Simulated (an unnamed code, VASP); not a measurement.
KI in VASP and in the unnamed code

File INCAR:

```
SYSTEM = KI
PREC = Accurate
ENCUT = 600
EDIFF = 1E-6
ISMEAR = -1
SIGMA = 0.03
LREAL = .FALSE.
LASPH = .TRUE.
NELM = 60
ALGO = Normal
ISIF = 3
LWAVE = .FALSE.
LCHARG = .FALSE.
GGA = PE
IBRION = 2
NSW = 100
EDIFFG = -0.005
```

Contents of KPOINTS:

```
regular mesh
0
G
  9 9 9
  0 0 0
```

File POSCAR:

```
KI
1.0
    0.0000000000      3.2195088072      3.2195088072
    3.2195088072      0.0000000000      3.2195088072
    3.2195088072      3.2195088072      0.0000000000
K I
1 1
Direct
    0.0000000000      0.0000000000      0.0000000000
    0.2500000000      0.2500000000      0.2500000000
```

Input for the unnamed code:

```yaml
crystal:
  lattice:
    - [0.0, 3.2195088072, 3.2195088072]
    - [3.2195088072, 0.0, 3.2195088072]
    - [3.2195088072, 3.2195088072, 0.0]
  atoms:
    - { symbol: K, position: [0.0, 0.0, 0.0] }
    - { symbol: I, position: [0.25, 0.25, 0.25] }
kpoints:
  mp_grid: { grid: [9, 9, 9] }
scf:
  occupations: { method: fermi_dirac, width: 0.03 }
hamiltonian:
  xc: pbe
  pseudopotentials: { kind: paw }
output:
  forces: true
  stress: true
relax:
  f_tol: 0.005
  max_steps: 80
  cell: {}
```

Alike in both runs: task relaxation of cell and atoms; functional PBE; k mesh 9 × 9 × 9; occupations fermi-dirac, width 0.03 eV; no spin polarisation.

```csv
,VASP,unnamed code
version,VASP 6.6.1,unnamed code
potentials or method,"VASP PAW PBE potentials, release 64 (K_sv, I)","PAW with the unnamed code's default frozen-core files, scalar-relativistic"
plane-wave cutoff (eV),600,420
valence electrons in the cell,16,26
```

|  | VASP | unnamed code | unnamed code less VASP |
| --- | --- | --- | --- |
| relaxed volume (Å³/atom) | 63.93 | 63.74 | -0.187 |
| relaxed cell length with the largest relative difference (Å) | 5.655 | 5.649 | -0.0055 |

VASP's potentials hold 16 valence electrons a cell and the unnamed code's 26, so a difference there can come from the potentials and not from the codes.

Spin-orbit coupling is off throughout. Noted on VASP's run: the volume moved by over 15 %.

Cost of the runs:

- unnamed code: 56 s of wall time on 1 thread of an Arm Neoverse V1, started by `dft run input.yaml --threads 1 --pin off --max-ram 2048MiB --backend cpu --events-out ev --progress --plain --runs-dir out`.

Each time is that of a single run on a shared host, so it is rough. The unnamed code's time covers its whole relaxation, of 10 steps. The unnamed code was a development build.
